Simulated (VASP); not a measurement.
A run of VASP 6.6.1:

The input INCAR:

```
SYSTEM = ZrSe2
PREC     = Accurate       ! precision mode
ENCUT    = 400            ! plane-wave cutoff, eV
EDIFF    = 1E-6           ! SCF threshold, eV
ISMEAR   = 0              ! smearing method
SIGMA    = 0.02           ! smearing width, eV
LREAL    = .FALSE.        ! projectors in reciprocal space
LASPH    = .TRUE.         ! aspherical terms in the spheres
NELM     = 120            ! most SCF steps
ALGO     = Normal         ! electronic algorithm
ISIF     = 2              ! what is computed and relaxed
LWAVE    = .FALSE.        ! write WAVECAR
LCHARG   = .FALSE.        ! write CHGCAR
LDIPOL   = .TRUE.       
IDIPOL   = 3            
DIPOL    = 0.5 0.5 0.500
GGA      = PE             ! functional
IVDW     = 12             ! dispersion correction
NBANDS   = 19             ! bands
GGA_COMPAT= .FALSE.      
NELMDL   = -8
```

File KPOINTS:

```
regular mesh
0
G
  9 9 1
  0 0 0
```

File POSCAR:

```
ZrSe2
1.0
    3.5180000000      0.0000000000      0.0000000000
   -1.7590000000      3.0466773705      0.0000000000
    0.0000000000      0.0000000000     32.0000000000
Zr Se
1 2
Direct
    0.0000000000      0.0000000000      0.5000000000
    0.3333333333      0.6666666667      0.5487812500
    0.3333333333      0.6666666667      0.4512187500
```

Potentials or basis: VASP PAW PBE potentials, release 64 (Zr_sv, Se).

Command:

```sh
$ cat potpaw_PBE.64/Zr_sv/POTCAR potpaw_PBE.64/Se/POTCAR > POTCAR
$ mpirun -np 1 vasp_std > vasp.out
```

Hardware: 1 thread of Intel Xeon 8481C (shared host).

Problem. How long does it take, and how much memory?

Solution. It took 110 s on 1 thread of Intel Xeon 8481C, with other jobs on the host, peak memory 0.36 GiB. Counts: scf iterations 25, k points 12.
